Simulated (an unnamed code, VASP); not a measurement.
**Zr3AlN4: VASP beside the unnamed code**

```
CELL_PARAMETERS angstrom
-2.26285 2.26285 4.47502
2.26285 -2.26285 4.47502
2.26285 2.26285 -4.47502
ATOMIC_POSITIONS crystal
Zr 0.25000 0.75000 0.50000
Zr 0.75000 0.25000 0.50000
Zr 0.00000 0.00000 0.00000
Al 0.50000 0.50000 0.00000
N 0.50000 0.00000 0.50000
N 0.00000 0.50000 0.50000
N 0.27401 0.27401 0.00000
N 0.72599 0.72599 0.00000
```

Alike in both runs: functional PBE; k mesh 12 × 12 × 12; occupations gaussian, width 0.1 eV; no spin polarisation.

The unnamed code relaxed the structure, and its values are those at the end. VASP's run is a single point on that final structure, the one shown.

```csv
,VASP,unnamed code
version,VASP 6.6.1,unnamed code
potentials or method,"VASP PAW PBE potentials, release 64 (Zr_sv, Al, N)","scalar-relativistic, plane waves, PAW"
plane-wave cutoff (eV),520,420
valence electrons in the cell,59,59
```

|  | VASP | unnamed code | unnamed code less VASP |
| --- | --- | --- | --- |
| gap on the k mesh at the Fermi level (eV) | none | none | - |
| pressure (GPa) | 0.2 | 0.0 | -0.16 |
| rms of the force components (eV/Å) | 0.003 | 0.000 | -0.0031 |

A gap of «none» marks a metal or a gap that the smearing closes. With one functional, cell and mesh, what is left measures potentials, basis and numerics.

How long it took:

- unnamed code: 178 s of wall time on 1 thread of an Arm Neoverse V1, started by `dft run input.yaml --threads 1 --pin off --max-ram 2560MiB --backend cpu --events-out ev --progress --plain --runs-dir out`.

Each run was timed once on a host shared with other jobs, which can slow it. The unnamed code's time covers its whole relaxation, of 5 steps. The unnamed code was a development build.
